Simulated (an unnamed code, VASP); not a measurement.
**AlV3Co2Ni4: VASP beside the unnamed code**

Contents of INCAR:

```
SYSTEM = AlV3Co2Ni4
PREC = Accurate ; ENCUT = 520
EDIFF = 1E-6 ; ISMEAR = 0
SIGMA = 0.1 ; LREAL = Auto
LASPH = .TRUE. ; NELM = 80
ALGO = Fast ; ISIF = 2
LWAVE = .FALSE. ; LCHARG = .FALSE.
GGA = PS ; NBANDS = 116
LUSENCCL = .FALSE.
```

The input KPOINTS:

```
regular mesh
0
G
  3 4 4
  0 0 0
```

The input POSCAR:

```
AlV3Co2Ni4
1.0
   -5.3150130000      3.6699440000      1.7228300000
    5.3138480000      3.6725640000     -1.7315660000
   -1.7750160000     -3.6644110000     -5.1895900000
Al V Co Ni
2 6 4 8
Direct
    0.4473288054      0.1520160934      0.0793338167
    0.9314096291      0.6233675759      0.0793224172
    0.2101294015      0.4065898176      0.5976936931
    0.6902064073      0.9036093360      0.6072596637
    0.4119986338      0.7864286504      0.2041819637
    0.9778053850      0.0024151458      0.9898877409
    0.7575852366      0.2681909253      0.5226942609
    0.8146730010      0.6197643123      0.4303952293
    0.1008591666      0.7061602902      0.8108113573
    0.5930464783      0.1797541696      0.7756678284
    0.6353693447      0.5497758459      0.6921799156
    0.8999282942      0.3058880742      0.2160807333
    0.0607051220      0.3501194369      0.9004960919
    0.5455719582      0.8485390923      0.9080134338
    0.1516556097      0.0517970248      0.6913012603
    0.2427230023      0.7470976426      0.5011779558
    0.2967843205      0.0874339814      0.3749796770
    0.3455035670      0.4473667688      0.2976165863
    0.8502524917      0.9503175534      0.2992045933
    0.5065052144      0.5027273859      0.0043065051
```

Input for the unnamed code:

```yaml
crystal:
  lattice:
    - [-5.315013, 3.669944, 1.72283]
    - [5.313848, 3.672564, -1.731566]
    - [-1.775016, -3.664411, -5.18959]
  atoms:
    - { symbol: Al, position: [0.4473288054, 0.1520160934, 0.0793338167] }
    - { symbol: Al, position: [0.9314096291, 0.6233675759, 0.0793224172] }
    - { symbol: V, position: [0.2101294015, 0.4065898176, 0.5976936931] }
    - { symbol: V, position: [0.6902064073, 0.903609336, 0.6072596637] }
    - { symbol: V, position: [0.4119986338, 0.7864286504, 0.2041819637] }
    - { symbol: V, position: [0.977805385, 0.0024151458, 0.9898877409] }
    - { symbol: V, position: [0.7575852366, 0.2681909253, 0.5226942609] }
    - { symbol: V, position: [0.814673001, 0.6197643123, 0.4303952293] }
    - { symbol: Co, position: [0.1008591666, 0.7061602902, 0.8108113573] }
    - { symbol: Co, position: [0.5930464783, 0.1797541696, 0.7756678284] }
    - { symbol: Co, position: [0.6353693447, 0.5497758459, 0.6921799156] }
    - { symbol: Co, position: [0.8999282942, 0.3058880742, 0.2160807333] }
    - { symbol: Ni, position: [0.060705122, 0.3501194369, 0.9004960919] }
    - { symbol: Ni, position: [0.5455719582, 0.8485390923, 0.9080134338] }
    - { symbol: Ni, position: [0.1516556097, 0.0517970248, 0.6913012603] }
    - { symbol: Ni, position: [0.2427230023, 0.7470976426, 0.5011779558] }
    - { symbol: Ni, position: [0.2967843205, 0.0874339814, 0.374979677] }
    - { symbol: Ni, position: [0.345503567, 0.4473667688, 0.2976165863] }
    - { symbol: Ni, position: [0.8502524917, 0.9503175534, 0.2992045933] }
    - { symbol: Ni, position: [0.5065052144, 0.5027273859, 0.0043065051] }
basis:
  ecutwfc: 420
kpoints:
  mp_grid: { grid: [3, 4, 4] }
hamiltonian:
  xc: pbesol
scf:
  occupations: { method: gaussian, width: 0.1 }
  n_extra_bands: 10
output:
  forces: true
  stress: true
  eigenvalues: true
  populations: true
  dos:
    method: { smearing: { sigma: 0.1, scheme: gaussian } }
    projected: true
    de: 0.02
```

Alike in both runs: task single point; functional PBEsol; k mesh 3 × 4 × 4; occupations gaussian, width 0.1 eV; no spin polarisation.

|  | VASP | unnamed code |
| --- | --- | --- |
| version | VASP 6.6.1 | unnamed code |
| potentials or method | VASP PAW PBE potentials, release 64 (Al, V_sv, Co, Ni) | scalar-relativistic, plane waves, PAW |
| plane-wave cutoff (eV) | 520 | 420 |
| valence electrons in the cell | 200 | 296 |

The unnamed code gave:

- gap on the k mesh at the Fermi level (eV): none
- pressure (GPa): 0.0
- traceless stress, the component that is largest in VASP (GPa): -0.13
- rms of the force components (eV/Å): 0.025

Question: Which values does VASP return?

Answer: gap on the k mesh at the Fermi level (eV): none; pressure (GPa): 0.0; traceless stress, the component that is largest in VASP (GPa): -0.11; rms of the force components (eV/Å): 0.023.

VASP's potentials were made for PBE, not for PBEsol. Atom by atom the forces differ by 0.007 eV/Å (rms over components). A gap of «none» marks a metal or a gap that the smearing closes. With one functional, cell and mesh, what is left measures potentials, basis and numerics. VASP's potentials hold 200 valence electrons a cell and the unnamed code's 296, so a difference there can come from the potentials and not from the codes.

The k mesh is coarse, so the values compare programs but aren't converged.

How long it took:

|  | VASP | unnamed code |
| --- | --- | --- |
| wall time | not given | 36 s |
| run on | 1 MPI rank | 4 threads |
| processor | AMD EPYC 7R13 (Zen 3) | Intel Xeon 6975P-C (Granite Rapids) |
| GPUs | 1 NVIDIA H100 GPU | none |
| launch command | `mpirun -np 1 vasp_std > vasp.out` | `dft run input.yaml --threads 4 --pin off --max-ram 9216MiB --backend cpu --events-out ev --progress --plain --runs-dir out` |

Each time is that of a single run on a host shared with other jobs, which can slow it. A run may also have computed things that aren't shown. The unnamed code was a development build.
